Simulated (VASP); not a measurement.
Input of a VASP 6.6.1 run:

The input INCAR:

```
PREC = Accurate ; ENCUT = 500
EDIFF = 1E-6 ; ISMEAR = 0
SIGMA = 0.05 ; LREAL = False
LASPH = True ; NELM = 120
ALGO = Normal ; ISIF = 2
LWAVE = False ; LCHARG = False
GGA = PS ; NBANDS = 16
GGA_COMPAT = False
```

File KPOINTS:

```
Automatic mesh
0
Gamma
  6 6 6
```

File POSCAR:

```
InAs
1.0
    0.0000000000      3.0447999502      3.0447999502
    3.0447999502      0.0000000000      3.0447999502
    3.0447999502      3.0447999502      0.0000000000
In As
1 1
Direct
    0.0000000000      0.0000000000      0.0000000000
    0.2500000000      0.2500000000      0.2500000000
```

Potentials or basis: VASP PAW PBE potentials, release 64 (In_d, As).

Launch:

```bash
$ cat potpaw_PBE.64/In_d/POTCAR potpaw_PBE.64/As/POTCAR > POTCAR
$ mpirun -np 1 vasp_std > vasp.out
```

Question: What does it give for the pressure?

Answer: 0.1 GPa.

Question: What does it give for the band gap on the k mesh?

Answer: Zero (filled and empty bands touch).

Caveat: semilocal functionals underestimate gaps, and a narrow one can read as zero; the PAW data sets were made with another functional, which shifts forces and pressure a little; spin-orbit coupling is left out, which moves the levels of the heavy elements.

Run time: the PBEsol single point behind this (2 atoms in its input) took 13 s of wall time on one MPI rank of Intel Xeon 8481C. The host was shared, so the time is rough.
